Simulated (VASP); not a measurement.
Input of a VASP 6.6.1 run:

File INCAR:

```
SYSTEM = MnSi
PREC     = Accurate       ! precision mode
ENCUT    = 520            ! plane-wave cutoff, eV
EDIFF    = 1E-6           ! SCF threshold, eV
ISMEAR   = 0              ! smearing method
SIGMA    = 0.1            ! smearing width, eV
LREAL    = .False.        ! projectors in reciprocal space
LASPH    = .True.         ! aspherical terms in the spheres
NELM     = 150            ! most SCF steps
ALGO     = Normal         ! electronic algorithm
ISIF     = 2              ! what is computed and relaxed
LWAVE    = .False.        ! write WAVECAR
LCHARG   = .False.        ! write CHGCAR
ISPIN    = 2              ! spin polarisation
MAGMOM   = 1.12 1.12 1.12 1.12 0 0 0 0 ! initial moments
LORBIT   = 11             ! projections on sites
LMAXMIX  = 4              ! l up to which the mixer works
GGA      = PE             ! functional
NBANDS   = 48             ! bands
```

The input KPOINTS:

```
regular mesh
0
Gamma
  8 8 8
  0 0 0
```

POSCAR

```
MnSi
1.0
    4.5177116958      0.0000000000      0.0000000000
    0.0000000000      4.5177116958      0.0000000000
    0.0000000000      0.0000000000      4.5177116958
Mn Si
4 4
Direct
    0.1364058654      0.1364058654      0.1364058654
    0.3635941346      0.8635941346      0.6364058654
    0.6364058654      0.3635941346      0.8635941346
    0.8635941346      0.6364058654      0.3635941346
    0.8451873529      0.8451873529      0.8451873529
    0.6548126471      0.1548126471      0.3451873529
    0.3451873529      0.6548126471      0.1548126471
    0.1548126471      0.3451873529      0.6548126471
```

Potentials or basis: VASP PAW PBE potentials, release 64 (Mn_pv, Si).

Command:

```bash
$ cat potpaw_PBE.64/Mn_pv/POTCAR potpaw_PBE.64/Si/POTCAR > POTCAR
$ mpirun -np 1 vasp_std > vasp.out
```

Question: Predict the site moments.

Answer: Mn +1.04; Si -0.05 μB.

Question: Predict the largest force.

Answer: 0.014 eV/Å.

Question: Estimate the pressure.

Answer: 0.0 GPa.

Forces on the atoms (eV/Å):
```
Mn   0.008  0.008  0.008
Mn  -0.008 -0.008  0.008
Mn   0.008 -0.008 -0.008
Mn  -0.008  0.008 -0.008
Si  -0.001 -0.001 -0.001
Si   0.001  0.001 -0.001
Si  -0.001  0.001  0.001
Si   0.001 -0.001  0.001
```

Run time: the PBE single point behind this (8 atoms in its input) took 5 min on one MPI rank of Intel Xeon Platinum 8488C (Sapphire Rapids). The host was shared with other jobs.
